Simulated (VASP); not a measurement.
# KNaHCl (P3m1) in VASP: a series of runs

KNaHCl is run at these levels: PBE; tasks: single point.

Everything below comes from runs of VASP 6.6.1. Logs are shortened: lines on timing, memory, paths and dates and some standing lists are left out, and cuts for length are marked.

## 1. The cell of the first run

It takes space group P3m1 (No. 156, trigonal). The conventional cell has a = 3.903 Å, b = 3.903 Å, c = 7.142 Å, α = 90.00°, β = 90.00°, γ = 120.00°. K (site symmetry 3m) has 3 H at 2.85 Å and 3 Cl at 3.10 Å and 2 Na at 3.34 to 3.80 Å and 6 K at 3.90 Å within 4.0 Å. Na (site symmetry 3m) has 3 H at 2.76 Å and 3 Cl at 2.81 Å and 1 K at 3.34 Å within 3.6 Å. Within 3.6 Å of H (site symmetry 3m) lie 3 Na at 2.76 Å and 3 K at 2.85 Å and 1 Cl at 3.27 Å. Cl (site symmetry 3m) has 3 Na at 2.81 Å and 3 K at 3.10 Å and 1 H at 3.27 Å within 3.7 Å.

The cell was built from a structure type or drawn by symmetry, and may not be a known phase.

## 2. Single point, PBE

INCAR

```
SYSTEM = KNaHCl
PREC = Accurate
ENCUT = 500
EDIFF = 1E-6
ISMEAR = 0
SIGMA = 0.15
LREAL = .False.
LASPH = .True.
NELM = 120
ALGO = Normal
ISIF = 2
LWAVE = .False.
LCHARG = .True.
GGA = PE
LELF = .True.
LVHAR = .True.
NBANDS = 20
GGA_COMPAT = .False.
```

KPOINTS

```
regular mesh
0
Gamma
  4 4 3
  0 0 0
```

POSCAR

```
KNaHCl
1.0
    3.9034539065      0.0000000000      0.0000000000
   -1.9517269532      3.3804902455      0.0000000000
    0.0000000000      0.0000000000      7.1424815808
K Na H Cl
1 1 1 1
Direct
    0.3333333333      0.6666666667      0.4157992279
    0.3333333333      0.6666666667     -0.0515683376
    0.6666666667      0.3333333333      1.1720405441
    0.6666666667      0.3333333333      0.7137285956
```

Potentials or basis: VASP PAW PBE potentials, release 64 (K_sv, Na_pv, H, Cl).

Started as:

```bash
$ cat potpaw_PBE.64/K_sv/POTCAR potpaw_PBE.64/Na_pv/POTCAR potpaw_PBE.64/H/POTCAR potpaw_PBE.64/Cl/POTCAR > POTCAR
$ mpirun -np 1 vasp_std > vasp.out
```

OUTCAR:

```text
SYSTEM = KNaHCl
   PREC = Accurate
   ENCUT = 500
   EDIFF = 1E-6
   ISMEAR = 0
   LREAL = .False.
   LASPH = .True.
   NELM = 120
   ISIF = 2
   GGA = PE

 ion  position               nearest neighbor table
   1  0.333  0.667  0.416-   4 3.10   4 3.10   4 3.10
   2  0.333  0.667  0.948-
   3  0.667  0.333  0.172-
   4  0.667  0.333  0.714-   1 3.10   1 3.10   1 3.10

  LATTYP: Found a hexagonal cell.
 ALAT       =     3.9034539065
 C/A-ratio  =     1.8297850447

  Lattice vectors:

 A1 = (   3.9034539065,   0.0000000000,   0.0000000000)
 A2 = (  -1.9517269532,   3.3804902455,   0.0000000000)
 A3 = (   0.0000000000,   0.0000000000,   7.1424815808)

Analysis of symmetry for initial positions (statically):
=====================================================================
 Subroutine PRICEL returns:
 Original cell was already a primitive cell.

 Routine SETGRP: Setting up the symmetry group for a
 hexagonal supercell.

 Subroutine GETGRP returns: Found  6 space group operations
 (whereof  6 operations were pure point group operations)
 out of a pool of 24 trial point group operations.

The static configuration has the point symmetry C_3v.

Analysis of symmetry for dynamics (positions and initial velocities):
=====================================================================
 Subroutine PRICEL returns:
 Original cell was already a primitive cell.

 Routine SETGRP: Setting up the symmetry group for a
 hexagonal supercell.

 Subroutine GETGRP returns: Found  6 space group operations
 (whereof  6 operations were pure point group operations)
 out of a pool of 24 trial point group operations.

The dynamic configuration has the point symmetry C_3v.

 Subroutine INISYM returns: Found  6 space group operations
 (whereof  6 operations are pure point group operations),
 and found     1 'primitive' translations

----------------------------------------------------------------------------------------

                                     Primitive cell

  volume of cell :      94.2492

  direct lattice vectors                    reciprocal lattice vectors
     3.903453906  0.000000000  0.000000000     0.256183376  0.147907541  0.000000000
    -1.951726953  3.380490245  0.000000000     0.000000000  0.295815082  0.000000000
     0.000000000  0.000000000  7.142481581     0.000000000  0.000000000  0.140007361

  length of vectors
     3.903453906  3.903453906  7.142481581     0.295815082  0.295815082  0.140007361

  position of ions in fractional coordinates (direct lattice)
     0.333333333  0.666666667  0.415799228
     0.333333333  0.666666667  0.948431662
     0.666666667  0.333333333  0.172040544
     0.666666667  0.333333333  0.713728596

  ion indices of the primitive-cell ions
   primitive index   ion index
                 1           1
                 2           2
                 3           3
                 4           4

----------------------------------------------------------------------------------------

 KPOINTS: regular mesh

Automatic generation of k-mesh.
 Grid dimensions read from file:
 generate k-points for:    4    4    3

 Generating k-lattice:

  Cartesian coordinates                     Fractional coordinates (reciprocal lattice)
     0.064045844  0.036976885  0.000000000     0.250000000  0.000000000  0.000000000
     0.000000000  0.073953771  0.000000000     0.000000000  0.250000000  0.000000000
     0.000000000  0.000000000  0.046669120     0.000000000  0.000000000  0.333333333

  Length of vectors
     0.073953771  0.073953771  0.046669120

  Shift w.r.t. Gamma in fractional coordinates (k-lattice)
     0.000000000  0.000000000  0.000000000

 Subroutine IBZKPT returns following result:
 ===========================================

 Found      9 irreducible k-points:

 Following reciprocal coordinates:
            Coordinates               Weight
  0.000000  0.000000  0.000000      1.000000
  0.250000 -0.000000  0.000000      6.000000
  0.500000 -0.000000  0.000000      3.000000
  0.250000  0.250000  0.000000      6.000000
  0.000000  0.000000  0.333333      2.000000
  0.250000 -0.000000  0.333333      6.000000
  0.000000  0.250000  0.333333      6.000000
  0.500000 -0.000000  0.333333      6.000000
  0.250000  0.250000  0.333333     12.000000
   k-points           NKPTS =      9   k-points in BZ     NKDIM =      9   number of bands    NBANDS=     20
   number of dos      NEDOS =    301   number of ions     NIONS =      4
   total plane-waves  NPLWV =  42336
   dimension x,y,z NGX =    28 NGY =   28 NGZ =   54
   dimension x,y,z NGXF=    56 NGYF=   56 NGZF=  108
   ions per type =               1   1   1   1
   NGX,Y,Z   is equivalent  to a cutoff of  11.93, 11.93, 12.57 a.u.
   NGXF,Y,Z  is equivalent  to a cutoff of  23.85, 23.85, 25.14 a.u.
 SYSTEM =  KNaHCl
   PREC   = accura    normal or accurate (medium, high low for compatibility)
   ISTART =      0    job   : 0-new  1-cont  2-samecut
   ICHARG =      2    charge: 1-file 2-atom 10-const
   ISPIN  =      1    spin polarized calculation?
   LNONCOLLINEAR =      F non collinear calculations
   LSORBIT =      F    spin-orbit coupling
   LASPH  =      T    aspherical Exc in radial PAW
   ENCUT  =  500.0 eV  36.75 Ry    6.06 a.u.   7.12  7.12 13.02*2*pi/ulx,y,z
   NELM   =    120;   NELMIN=  2; NELMDL= -5     # of ELM steps
   EDIFF  = 0.1E-05   stopping-criterion for ELM
   LREAL  =      F    real-space projection
   EDIFFG = 0.1E-04   stopping-criterion for IOM
   NSW    =      0    number of steps for IOM
   IBRION =     -1    ionic relax: 0-MD 1-quasi-New 2-CG
   NFREE  =      0    steps in history (QN), initial steepest desc. (CG)
   ISIF   =      2    stress and relaxation
   ISYM   =      2    0-nonsym 1-usesym 2-fastsym
   POTIM  = 0.5000    time-step for ionic-motion
   TEBEG  =    0.0;   TEEND  =   0.0 temperature during run
   PSTRESS=    0.0 pullay stress
   NELECT =      24.0000    total number of electrons
   NUPDOWN=      -1.0000    fix difference up-down
   EMIN   =  10.00;   EMAX   =-10.00  energy-range for DOS
   EFERMI =   0.00;   METHOD = LEGACY
   ISMEAR =     0;   SIGMA  =   0.15  broadening in eV -4-tet -1-fermi 0-gaus
   EFERMI_NEDOS =   21; number of points for ismear=-14 and -15
   IALGO  =     38    algorithm
   IMIX   =      4    mixing-type and parameters
     AMIX     =   0.40;   BMIX     =  1.00
     AMIX_MAG =   1.60;   BMIX_MAG =  1.00
  volume/ion in A,a.u.               =      23.56       159.01
  Fermi-wavevector in a.u.,A,eV,Ry     =   1.037654  1.960882 14.649748  1.076726
  Thomas-Fermi vector in A             =   2.172102
   LORBIT       =      0    0 simple, 1 ext, 2 COOP (PROOUT), +10 PAW based schemes
   GGA     = PE    functional components
   LHFCALC =     F    Hartree Fock is set to
   AEXX    =    0.0000 exact exchange contribution
   IVDW    =     0    specifies the selected vdW correction
   LEPSILON=     F    determine dielectric tensor
   LRPA    =     F    only Hartree local field effects (RPA)
 non-spin polarized calculation
 Gauss-broadening in eV      SIGMA  =   0.15
  energy-cutoff  :      500.00
  volume of cell :       94.25
 maximum number of plane-waves:      2412
   NGX = 15   NGY = 15   NGZ = 27

 number of electron      23.9999990 magnetization

 Free energy of the ion-electron system (eV)
  ---------------------------------------------------
  ext. energy  EPLUGINS =         0.00000000
  ---------------------------------------------------
  free energy    TOTEN  =       -11.27757220 eV

  energy without entropy =      -11.27757220  energy(sigma->0) =      -11.27757220

 E-fermi :   0.2324     XC(G=0):  -7.4972

 val. band max:       -0.4506444089   @ k =   0.5000  -0.0000   0.3333
 cond. band min:       3.1301475326   @ k =   0.0000   0.0000   0.3333
 fundamental gap:      3.5807919415
 Fermi energy:         0.2323635600

 k-point     1 :       0.0000    0.0000    0.0000
  band No.  band energies     occupation
      1     -29.6852      2.00000
      2     -23.2320      2.00000
      3     -23.2068      2.00000
      4     -23.2068      2.00000
      5     -14.6605      2.00000
      6     -13.0664      2.00000
[... 12 lines left out ...]
     19       8.2784      0.00000
     20       8.4405      0.00000

 k-point     2 :       0.2500   -0.0000    0.0000
  band No.  band energies     occupation
      1     -29.6700      2.00000
      2     -23.2298      2.00000
      3     -23.2164      2.00000
      4     -23.2089      2.00000
      5     -14.5450      2.00000
      6     -13.2097      2.00000
[... 12 lines left out ...]
     19       8.2264      0.00000
     20       8.4407      0.00000

 k-point     3 :       0.5000   -0.0000    0.0000
  band No.  band energies     occupation
      1     -29.6548      2.00000
      2     -23.2277      2.00000
      3     -23.2259      2.00000
      4     -23.2111      2.00000
      5     -14.4306      2.00000
      6     -13.2820      2.00000
[... 12 lines left out ...]
     19       8.8597      0.00000
     20       9.1859      0.00000

 k-point     4 :       0.2500    0.2500    0.0000
  band No.  band energies     occupation
      1     -29.6548      2.00000
      2     -23.2275      2.00000
      3     -23.2225      2.00000
      4     -23.2147      2.00000
      5     -14.4253      2.00000
      6     -13.2622      2.00000
[... 12 lines left out ...]
     19       8.6309      0.00000
     20       8.8505      0.00000

 k-point     5 :       0.0000    0.0000    0.3333
  band No.  band energies     occupation
      1     -29.6853      2.00000
      2     -23.2318      2.00000
      3     -23.2068      2.00000
      4     -23.2068      2.00000
      5     -14.6655      2.00000
      6     -13.0664      2.00000
[... 12 lines left out ...]
     19       8.2525      0.00000
     20       8.7481      0.00000

 k-point     6 :       0.2500   -0.0000    0.3333
  band No.  band energies     occupation
      1     -29.6701      2.00000
      2     -23.2296      2.00000
      3     -23.2164      2.00000
      4     -23.2090      2.00000
      5     -14.5475      2.00000
      6     -13.2107      2.00000
[... 12 lines left out ...]
     19       8.3213      0.00000
     20       8.7338      0.00000

 k-point     7 :       0.0000    0.2500    0.3333
  band No.  band energies     occupation
      1     -29.6701      2.00000
      2     -23.2296      2.00000
      3     -23.2164      2.00000
      4     -23.2090      2.00000
      5     -14.5475      2.00000
      6     -13.2107      2.00000
[... 12 lines left out ...]
     19       8.0550      0.00000
     20       8.3481      0.00000

 k-point     8 :       0.5000   -0.0000    0.3333
  band No.  band energies     occupation
      1     -29.6548      2.00000
      2     -23.2276      2.00000
      3     -23.2259      2.00000
      4     -23.2111      2.00000
      5     -14.4303      2.00000
      6     -13.2840      2.00000
[... 12 lines left out ...]
     19       8.4898      0.00000
     20       9.4681      0.00000

 k-point     9 :       0.2500    0.2500    0.3333
  band No.  band energies     occupation
      1     -29.6548      2.00000
      2     -23.2274      2.00000
      3     -23.2225      2.00000
      4     -23.2147      2.00000
      5     -14.4251      2.00000
      6     -13.2630      2.00000
[... 12 lines left out ...]
     19       8.5894      0.00000
     20       9.4077      0.00000

------------------------ aborting loop because EDIFF is reached ----------------------------------------

  FORCE on cell =-STRESS in cart. coord.  units (eV):
  Direction    XX          YY          ZZ          XY          YZ          ZX
  --------------------------------------------------------------------------------------
  -------------------------------------------------------------------------------------
  Total        0.0709468      0.0709468      0.2626631      0.0000000      0.0000000     -0.0000000
  in kB        1.2060512      1.2060512      4.4651055      0.0000000      0.0000000     -0.0000000
  external PRESSURE =       2.2924026 kB  Pullay stress =       0.0000000 kB

 VOLUME and BASIS-vectors are now :
 -----------------------------------------------------------------------------
  energy-cutoff  :      500.00
  volume of cell :       94.25
      direct lattice vectors                 reciprocal lattice vectors
     3.903453906  0.000000000  0.000000000     0.256183376  0.147907541  0.000000000
    -1.951726953  3.380490245  0.000000000     0.000000000  0.295815082  0.000000000
     0.000000000  0.000000000  7.142481581     0.000000000  0.000000000  0.140007361

 POSITION                                       TOTAL-FORCE (eV/Angst)
 -----------------------------------------------------------------------------------
     -0.00000      2.25366      2.96984         0.000000     -0.000000     -0.048427
     -0.00000      2.25366      6.77416        -0.000000      0.000000      0.077336
      1.95173      1.12683      1.22880         0.000000     -0.000000      0.039933
      1.95173      1.12683      5.09779         0.000000     -0.000000     -0.068842
 -----------------------------------------------------------------------------------
    total drift:                                0.000001     -0.000000     -0.000135

  FREE ENERGIE OF THE ION-ELECTRON SYSTEM (eV)
  ---------------------------------------------------
  free  energy   TOTEN  =       -11.2775721974 eV

  energy  without entropy=      -11.2775721974  energy(sigma->0) =      -11.27757220
```

Run time: 30 s. Hardware: 1 thread of Intel Xeon 8259CL, shared host; peak memory 0.2 GiB.

What came out:

- Free energy: -11.2776 eV
- Pressure: 0.2 GPa
- Largest force: 0.077 eV/Å
- Band gap on the k mesh: 3.58 eV (least direct gap 3.89 eV)

Forces in eV/Å, atoms in the order of the input:
```
K    0.000  0.000 -0.048
Na   0.000  0.000  0.077
H    0.000  0.000  0.040
Cl   0.000  0.000 -0.069
```

Stress tensor (GPa, compression positive):
```
0.12 0.00 0.00
0.00 0.12 0.00
0.00 0.00 0.45
```

Levels at points of the mesh, in eV from the valence-band top:
```tsv
k point	band 10	band 11	band 12	band 13	band 14	band 15
(0.00, 0.00, 0.00)	-1.59	-1.59	-1.35	4.72	4.84	7.35
(0.50, 0.00, 0.00)	-2.41	-1.91	-0.09	4.16	5.25	6.41
```

Caveat: the k points lie up to 0.46 Å⁻¹ apart; an odd mesh through Γ misses points on the zone boundary, where band edges can lie.

## 3. Single point, PBE

This run uses another cell than the first one, of 23.61 Å³/atom.

INCAR

```
SYSTEM = KNaHCl
PREC = Accurate
ENCUT = 500
EDIFF = 1E-6
ISMEAR = 0
SIGMA = 0.15
LREAL = .FALSE.
LASPH = .TRUE.
NELM = 120
ALGO = Normal
ISIF = 2
LWAVE = .FALSE.
LCHARG = .FALSE.
GGA = PE
NBANDS = 20
GGA_COMPAT = .FALSE.
```

KPOINTS

```
Automatic mesh
0
G
  4 4 3
  0 0 0
```

POSCAR

```
KNaHCl
1.0
    3.9694305083     -0.0000000025      0.0000000000
   -1.9847152520      3.4376276600      0.0000000000
    0.0000000000      0.0000000000      6.9210698577
K Na H Cl
1 1 1 1
Direct
    0.6666666667      0.3333333333      0.3356388977
    0.3333333333      0.6666666667     -0.1171481434
    0.0000000000      0.0000000000      1.1009909708
    0.0000000000      0.0000000000      0.6368182948
```

Potentials or basis: VASP PAW PBE potentials, release 64 (K_sv, Na_pv, H, Cl).

Started as:

```bash
$ cat potpaw_PBE.64/K_sv/POTCAR potpaw_PBE.64/Na_pv/POTCAR potpaw_PBE.64/H/POTCAR potpaw_PBE.64/Cl/POTCAR > POTCAR
$ mpirun -np 1 vasp_std > vasp.out
```

Wall time 36 s (1 thread of Intel Xeon 8259CL, shared host); peak memory 0.21 GiB.

It converged, with:

```
Free energy            : -11.3765 eV
Pressure               : 0.0 GPa
Largest force          : 0.049 eV/Å
Band gap on the k mesh : 3.80 eV (least direct gap 3.82 eV)
```

Forces on the atoms (eV/Å):
```
K    0.000  0.000  0.032
Na   0.000  0.000 -0.049
H    0.000  0.000 -0.005
Cl   0.000  0.000  0.021
```

Stress tensor (GPa, compression positive):
```
-0.21  0.00  0.00
 0.00 -0.21  0.00
 0.00  0.00  0.51
```

Levels at points of the mesh, in eV from the valence-band top:
| k point | band 10 | band 11 | band 12 | band 13 | band 14 | band 15 |
| --- | --- | --- | --- | --- | --- | --- |
| (0.00, 0.00, 0.00) | -1.46 | -1.46 | -1.33 | 4.86 | 5.11 | 7.74 |
| (0.50, 0.00, 0.00) | -2.20 | -1.75 | -0.14 | 4.07 | 5.20 | 7.14 |

Caveat: the k points lie up to 0.46 Å⁻¹ apart; an odd mesh through Γ misses points on the zone boundary, where band edges can lie.

[end of part 1 of 2]
